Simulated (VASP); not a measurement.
SrCo2P2: single point with LDA

The system is SrCo2P2.

```
Sr Co P
1.0
    -1.86579    1.86579    4.74470
     1.86579   -1.86579    4.74470
     1.86579    1.86579   -4.74470
Sr Co P
1 2 2
Direct
  0.00000 0.00000 0.00000
  0.75000 0.25000 0.50000
  0.25000 0.75000 0.50000
  0.36692 0.36692 0.00000
  0.63308 0.63308 0.00000
```

```yaml
Program: VASP 6.6.1
Task: single point
Functional: LDA
Potentials_or_basis: VASP PAW LDA potentials, release 64 (Sr_sv, Co, P)
Cutoff: 520 eV
k_mesh: 12 × 12 × 12
Occupations: gaussian, width 0.05 eV
Spin: no spin polarisation
```

The pressure is 13.4 GPa, the largest force is 0.013 eV/Å and the band gap on the k mesh is zero (bands 19 and 20 overlap by 0.48 eV).

Forces on the atoms (eV/Å):
```
Sr   0.000  0.000  0.000
Co   0.000  0.000  0.000
Co   0.000  0.000  0.000
P    0.000  0.000  0.013
P    0.000  0.000 -0.013
```

Stress tensor (GPa, compression positive):
```
13.46  0.00  0.00
 0.00 13.46  0.00
 0.00  0.00 13.17
```

Levels at points of the mesh, in eV from the Fermi level:
| k point | band 15 | band 16 | band 17 | band 18 | band 19 | band 20 | band 21 | band 22 | band 23 | band 24 |
| --- | --- | --- | --- | --- | --- | --- | --- | --- | --- | --- |
| (0.00, 0.00, 0.00) | -1.69 | -1.24 | -1.11 | -1.11 | -0.37 | 0.05 | 1.61 | 1.61 | 4.51 | 4.88 |
| (0.50, 0.00, 0.00) | -2.27 | -2.21 | -1.87 | -1.40 | -0.04 | 1.00 | 1.34 | 1.88 | 3.93 | 3.95 |
| (0.50, 0.50, 0.00) | -2.59 | -1.61 | -1.50 | -1.48 | -1.25 | -0.05 | 0.01 | 0.66 | 5.08 | 5.41 |
| (0.50, 0.50, 0.50) | -1.20 | -0.74 | -0.74 | -0.49 | -0.37 | 1.37 | 1.66 | 2.96 | 2.96 | 4.01 |

Wall time 3.5 min on 1 thread of Intel(R) Xeon(R) 6975P-C (Granite Rapids), on a shared host, peak memory 0.42 GiB.

Caveat: the cell stands under pressure; the run has no spin polarisation. Spin polarisation is off, so any magnetic state and its effect on volume and gap are missing.
